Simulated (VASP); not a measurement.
# TiC (Fm-3m) in VASP: notebook

Runs on TiC. Level: LDA. Tasks: single point.

All numbers are computed with VASP 6.6.1; they aren't measurements. Logs are shortened: lines on timing, memory, paths and dates and some standing lists are left out, and cuts for length are marked.

## (1) The cell of the first run

Symmetry: Fm-3m, No. 225, cubic system. Conventional cell: a = 4.319 Å, b = 4.319 Å, c = 4.319 Å, α = 90.00°, β = 90.00°, γ = 90.00°. Within 2.9 Å of Ti (site symmetry m-3m) lie 6 C at 2.16 Å. C (site symmetry m-3m) has 6 Ti at 2.16 Å within 2.9 Å.

## (2) Single point, LDA

File INCAR:

```
  ALGO = Normal
  EDIFF = 1E-6
  ENCUT = 600
  GGA_COMPAT = F
  ISIF = 2
  ISMEAR = -1
  LASPH = T
  LCHARG = F
  LREAL = F
  LWAVE = F
  NBANDS = 15
  NELM = 120
  PREC = Accurate
  SIGMA = 0.05
```

File KPOINTS:

```
k-points
0
Gamma
  12 12 12
```

File POSCAR:

```
TiC
1.0
    0.0000000000      2.1593000000      2.1593000000
    2.1593000000      0.0000000000      2.1593000000
    2.1593000000      2.1593000000      0.0000000000
Ti C
1 1
Direct
    0.0000000000      0.0000000000      0.0000000000
    0.5000000000      0.5000000000      0.5000000000
```

Potentials or basis: VASP PAW LDA potentials, release 64 (Ti_sv, C).

Run with:

```bash
$ cat potpaw_LDA.64/Ti_sv/POTCAR potpaw_LDA.64/C/POTCAR > POTCAR
$ mpirun -np 1 vasp_std > vasp.out
```

OUTCAR:

```text
EDIFF = 1E-6
   ENCUT = 600
   ISIF = 2
   ISMEAR = -1
   LASPH = T
   LREAL = F
   NELM = 120
   PREC = Accurate

 ion  position               nearest neighbor table
   1  0.000  0.000  0.000-   2 2.16   2 2.16   2 2.16   2 2.16   2 2.16   2 2.16
   2  0.500  0.500  0.500-   1 2.16   1 2.16   1 2.16   1 2.16   1 2.16   1 2.16

  LATTYP: Found a face centered cubic cell.
 ALAT       =     4.3186000000

  Lattice vectors:

 A1 = (   0.0000000000,   2.1593000000,   2.1593000000)
 A2 = (   2.1593000000,   0.0000000000,   2.1593000000)
 A3 = (   2.1593000000,   2.1593000000,   0.0000000000)

Analysis of symmetry for initial positions (statically):
=====================================================================
 Subroutine PRICEL returns:
 Original cell was already a primitive cell.

 Routine SETGRP: Setting up the symmetry group for a
 face centered cubic supercell.

 Subroutine GETGRP returns: Found 48 space group operations
 (whereof 48 operations were pure point group operations)
 out of a pool of 48 trial point group operations.

The static configuration has the point symmetry O_h .

Analysis of symmetry for dynamics (positions and initial velocities):
=====================================================================
 Subroutine PRICEL returns:
 Original cell was already a primitive cell.

 Routine SETGRP: Setting up the symmetry group for a
 face centered cubic supercell.

 Subroutine GETGRP returns: Found 48 space group operations
 (whereof 48 operations were pure point group operations)
 out of a pool of 48 trial point group operations.

The dynamic configuration has the point symmetry O_h .

 Subroutine INISYM returns: Found 48 space group operations
 (whereof 48 operations are pure point group operations),
 and found     1 'primitive' translations

----------------------------------------------------------------------------------------

                                     Primitive cell

  volume of cell :      20.1358

  direct lattice vectors                    reciprocal lattice vectors
     0.000000000  2.159300000  2.159300000    -0.231556523  0.231556523  0.231556523
     2.159300000  0.000000000  2.159300000     0.231556523 -0.231556523  0.231556523
     2.159300000  2.159300000  0.000000000     0.231556523  0.231556523 -0.231556523

  length of vectors
     3.053711345  3.053711345  3.053711345     0.401067663  0.401067663  0.401067663

  position of ions in fractional coordinates (direct lattice)
     0.000000000  0.000000000  0.000000000
[... 88 lines left out ...]
   PSTRESS=    0.0 pullay stress
   NELECT =      16.0000    total number of electrons
   NUPDOWN=      -1.0000    fix difference up-down
   EMIN   =  10.00;   EMAX   =-10.00  energy-range for DOS
   EFERMI =   0.00;   METHOD = LEGACY
   ISMEAR =    -1;   SIGMA  =   0.05  broadening in eV -4-tet -1-fermi 0-gaus
   EFERMI_NEDOS =   21; number of points for ismear=-14 and -15
   IALGO  =     38    algorithm
   IMIX   =      4    mixing-type and parameters
     AMIX     =   0.40;   BMIX     =  1.00
     AMIX_MAG =   1.60;   BMIX_MAG =  1.00
  volume/ion in A,a.u.               =      10.07        67.94
  Fermi-wavevector in a.u.,A,eV,Ry     =   1.516323  2.865436 31.283015  2.299237
  Thomas-Fermi vector in A             =   2.625728
   LORBIT       =      0    0 simple, 1 ext, 2 COOP (PROOUT), +10 PAW based schemes
   GGA     = CA    functional components
   LHFCALC =     F    Hartree Fock is set to
   AEXX    =    0.0000 exact exchange contribution
   IVDW    =     0    specifies the selected vdW correction
   LEPSILON=     F    determine dielectric tensor
   LRPA    =     F    only Hartree local field effects (RPA)
 non-spin polarized calculation
  energy-cutoff  :      600.00
  volume of cell :       20.14
 maximum number of plane-waves:       692
   NGX = 13   NGY = 13   NGZ = 13

 number of electron      16.0000002 magnetization

 Free energy of the ion-electron system (eV)
  ---------------------------------------------------
  ext. energy  EPLUGINS =         0.00000000
  ---------------------------------------------------
  free energy    TOTEN  =       -20.51788980 eV

  energy without entropy =      -20.51547956  energy(sigma->0) =      -20.51668468

 E-fermi :   9.3592     XC(G=0): -13.0224

 val. band max:        9.3374019660   @ k =   0.5000   0.5000   0.0000
 cond. band min:       9.4356363958   @ k =   0.3333   0.2500   0.0000
 fundamental gap:      0.0982344297
 Fermi energy:         9.3592307395

 k-point     1 :       0.0000    0.0000    0.0000
  band No.  band energies     occupation
      1     -46.5150      2.00000
      2     -22.9169      2.00000
      3     -22.9169      2.00000
      4     -22.9169      2.00000
      5      -2.9126      2.00000
      6       9.9707      0.00001
      7       9.9707      0.00001
      8       9.9707      0.00001
      9      11.0374      0.00000
     10      11.0374      0.00000
     11      11.0374      0.00000
     12      11.0684      0.00000
     13      11.0684      0.00000
     14      20.0728      0.00000
[... 401 lines left out ...]
      2     -23.3950      2.00000
      3     -23.0649      2.00000
      4     -22.9878      2.00000
      5       0.4257      2.00000
      6       4.1044      2.00000
      7       6.3890      2.00000
      8       6.6616      2.00000
      9      12.0618      0.00000
     10      12.1185      0.00000
     11      13.2024      0.00000
     12      16.0707      0.00000
     13      17.0337      0.00000
     14      19.4861      0.00000
     15      23.7046      0.00000

 [... further k-points ...]

------------------------ aborting loop because EDIFF is reached ----------------------------------------

  FORCE on cell =-STRESS in cart. coord.  units (eV):
  Direction    XX          YY          ZZ          XY          YZ          ZX
  --------------------------------------------------------------------------------------
  -------------------------------------------------------------------------------------
  Total       -1.2578153     -1.2578153     -1.2578153      0.0000000      0.0000000     -0.0000000
  in kB     -100.0825822   -100.0825822   -100.0825822      0.0000000      0.0000000     -0.0000000
  external PRESSURE =    -100.0825822 kB  Pullay stress =       0.0000000 kB

 VOLUME and BASIS-vectors are now :
 -----------------------------------------------------------------------------
  energy-cutoff  :      600.00
  volume of cell :       20.14
      direct lattice vectors                 reciprocal lattice vectors
     0.000000000  2.159300000  2.159300000    -0.231556523  0.231556523  0.231556523
     2.159300000  0.000000000  2.159300000     0.231556523 -0.231556523  0.231556523
     2.159300000  2.159300000  0.000000000     0.231556523  0.231556523 -0.231556523

 POSITION                                       TOTAL-FORCE (eV/Angst)
 -----------------------------------------------------------------------------------
      0.00000      0.00000      0.00000         0.000000      0.000000     -0.000000
      2.15930      2.15930      2.15930        -0.000000      0.000000      0.000000
 -----------------------------------------------------------------------------------
    total drift:                                0.000000     -0.000000     -0.000000

  FREE ENERGIE OF THE ION-ELECTRON SYSTEM (eV)
  ---------------------------------------------------
  free  energy   TOTEN  =       -20.5178898029 eV

  energy  without entropy=      -20.5154795577  energy(sigma->0) =      -20.51668468
```

It took 18 s on 1 thread of Intel Xeon 8481C, shared host; peak memory 0.14 GiB.

Results:

```
Free energy            : -20.5179 eV
Pressure               : -10.0 GPa
Band gap on the k mesh : zero (bands 8 and 9 overlap by 1.04 eV)
```

Caveat: the cell stands under tension.

## (3) Single point, LDA

File INCAR:

```
SYSTEM = TiC
PREC = Accurate ; ENCUT = 600
EDIFF = 1E-6 ; ISMEAR = -1
SIGMA = 0.05 ; LREAL = .FALSE.
LASPH = .TRUE. ; NELM = 120
ALGO = Normal ; ISIF = 2
LWAVE = .FALSE. ; LCHARG = .TRUE.
GGA = CA ; LELF = .TRUE.
LVHAR = .TRUE. ; NBANDS = 15
GGA_COMPAT = .FALSE.
```

File KPOINTS:

```
regular mesh
0
G
  12 12 12
  0 0 0
```

POSCAR is that of step 2.

Potentials or basis: VASP PAW LDA potentials, release 64 (Ti_sv, C).

Run with:

```bash
$ cat potpaw_LDA.64/Ti_sv/POTCAR potpaw_LDA.64/C/POTCAR > POTCAR
$ mpirun -np 1 vasp_std > vasp.out
```

It took 16 s on 1 thread of Intel Xeon 8481C, shared host; peak memory 0.15 GiB.

It converged, with:

```yaml
Free_energy: -20.5179 eV
Pressure: -10.0 GPa
Band_gap_on_the_k_mesh: zero (bands 8 and 9 overlap by 1.04 eV)
```

Levels at points of the mesh, in eV from the Fermi level:
| k point | band 4 | band 5 | band 6 | band 7 | band 8 | band 9 | band 10 | band 11 | band 12 | band 13 |
| --- | --- | --- | --- | --- | --- | --- | --- | --- | --- | --- |
| (0.00, 0.00, 0.00) | -32.28 | -12.27 | 0.61 | 0.61 | 0.61 | 1.68 | 1.68 | 1.68 | 1.71 | 1.71 |
| (0.50, 0.00, 0.00) | -32.33 | -8.69 | -5.89 | -2.95 | -2.95 | 2.88 | 2.88 | 4.09 | 8.23 | 8.23 |
| (0.50, 0.50, 0.00) | -32.46 | -9.98 | -3.40 | -1.72 | -0.02 | -0.02 | 2.73 | 3.49 | 3.49 | 5.93 |

Caveat: the cell stands under tension.

The gap in the log of VASP goes by the Fermi energy; the results here count the filled bands.